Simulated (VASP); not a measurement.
A run of VASP 6.6.1 is set up as follows.

Contents of INCAR:

```
PREC     = Accurate       # precision mode
ENCUT    = 520            # plane-wave cutoff, eV
EDIFF    = 1E-7           # SCF threshold, eV
ISMEAR   = 0              # smearing method
SIGMA    = 0.01           # smearing width, eV
LREAL    = F              # projectors in reciprocal space
LASPH    = T              # aspherical terms in the spheres
NELM     = 80             # most SCF steps
ALGO     = Normal         # electronic algorithm
ISIF     = 2              # what is computed and relaxed
LWAVE    = F              # write WAVECAR
LCHARG   = F              # write CHGCAR
GGA      = PE             # functional
NBANDS   = 11             # bands
```

The input KPOINTS:

```
regular mesh
0
Gamma
  6 6 6
```

POSCAR

```
BP
1.0
   -0.0302442092      2.2380714775      2.2380714775
    2.2380714775     -0.0302442092      2.2380714775
    2.2380714775      2.2380714775     -0.0302442092
B P
1 1
Direct
   -0.0005990595     -0.0005990595     -0.0005990595
    0.2505990595      0.2505990595      0.2505990595
```

Potentials or basis: VASP PAW PBE potentials, release 64 (B, P).

The run is started by

```console
$ cat potpaw_PBE.64/B/POTCAR potpaw_PBE.64/P/POTCAR > POTCAR
$ mpirun -np 1 vasp_std > vasp.out
```

(1) Estimate the band gap on the k mesh.

(2) Predict the largest force.

(3) What does it give for the pressure?

Results:

(1) 1.12 eV, indirect (least direct gap 3.20 eV).

(2) 0.013 eV/Å.

(3) 4.7 GPa.

Caveat: the cell differs from its parent crystal (strain along [111] -2.0%).

Time and hardware: the PBE single point behind this (2 atoms in its input) took 2.9 s on one MPI rank of Intel Xeon 6975P-C (Granite Rapids). The host was shared with other jobs.
